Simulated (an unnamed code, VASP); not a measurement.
Li2Sc: VASP beside the unnamed code

```
Li Sc
1.0
     4.94300    0.00000    0.00000
    -2.47150    4.28076    0.00000
     0.00000    0.00000    3.01281
Li Sc
2 1
Direct
  0.33333 0.66667 0.50000
  0.66667 0.33333 0.50000
  0.00000 0.00000 0.00000
```

Alike in both runs: task relaxation of cell and atoms; functional PBE; k mesh 12 × 12 × 16; occupations gaussian, width 0.1 eV; no spin polarisation.

|  | VASP | unnamed code |
| --- | --- | --- |
| version | VASP 6.6.1 | unnamed code |
| potentials or method | VASP PAW PBE potentials, release 64 (Li_sv, Sc_sv) | scalar-relativistic, plane waves, PAW |
| plane-wave cutoff (eV) | 600 | 420 |
| valence electrons in the cell | 17 | 17 |

VASP gave:

- gap on the k mesh at the Fermi level, each at its own relaxed structure (eV): none
- relaxed volume (Å³/atom): 21.18
- relaxed length of the cell vector where the two differ most in proportion (Å): 4.919

Which values does the unnamed code return?

gap on the k mesh at the Fermi level, each at its own relaxed structure (eV): none; relaxed volume (Å³/atom): 21.26; relaxed length of the cell vector where the two differ most in proportion (Å): 4.928.

A gap of «none» marks a metal or a gap that the smearing closes.

Noted on VASP's run: the cutoff is under 1.25 times that of the potentials, so the pressure is a little rough.

How long it took:

|  | VASP | unnamed code |
| --- | --- | --- |
| wall time | not given | 29 s |
| run on | 1 core | 1 thread |
| processor | AMD EPYC 9R45 (Zen 5) | Arm Neoverse V2 |
| launch command | `mpirun -np 1 vasp_std > vasp.out` | `dft run input.yaml --threads 1 --pin off --max-ram 2560MiB --backend cpu --events-out ev --progress --plain --runs-dir out` |

Each time is that of a single run on a shared host, so it is rough. The unnamed code's time covers its whole relaxation, of 4 steps. The unnamed code was a development build. These times show the scale of the cost.
